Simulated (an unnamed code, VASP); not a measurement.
ScAl2N3 in VASP and in the unnamed code

```
CELL_PARAMETERS angstrom
3.15654 0.00000 0.00000
-1.57827 2.73365 0.00000
0.00000 0.00000 7.98821
ATOMIC_POSITIONS crystal
Sc 0.00000 0.00000 0.22482
Al 0.66667 0.33333 0.56966
Al 0.00000 0.00000 0.88614
N 0.66667 0.33333 0.33709
N 0.00000 0.00000 0.65058
N 0.33333 0.66667 0.98171
```

Alike in both runs: functional PBE; k mesh 4 × 4 × 2; occupations gaussian, width 0.15 eV; no spin polarisation.

The unnamed code relaxed the structure, and its values are those at the end. VASP's run is a single point on that final structure, the one shown.

|  | VASP | unnamed code |
| --- | --- | --- |
| version | VASP 6.6.1 | unnamed code |
| potentials or method | VASP PAW PBE potentials, release 64 (Sc_sv, Al, N_h) | scalar-relativistic, plane waves, PAW |
| plane-wave cutoff (eV) | 1330 | 420 |
| valence electrons in the cell | 32 | 32 |

```csv
,VASP,unnamed code,unnamed code less VASP
gap on the k mesh at the Fermi level (eV),3.27,3.28,+0.007
least direct gap on the mesh (eV),3.52,3.53,+0.008
pressure (GPa),0.2,0.1,-0.15
rms of the force components (eV/Å),0.032,0.003,-0.0289
```

The k mesh is coarse, so the values compare programs but aren't converged.

Run times:

|  | VASP | unnamed code |
| --- | --- | --- |
| wall time | not given | 7.7 s |
| run on | 1 core | 1 thread |
| processor | AMD EPYC 7R43 (Zen 3) | Intel Xeon 6975P-C (Granite Rapids) |
| launch command | `mpirun -np 1 vasp_std > vasp.out` | `dft run input.yaml --threads 1 --pin off --max-ram 2560MiB --backend cpu --events-out ev --progress --plain --runs-dir out` |

Each time is that of a single run on a host shared with other jobs, which can slow it. The unnamed code's time covers its whole relaxation, of 8 steps. The unnamed code was a development build. These times show the scale of the cost.
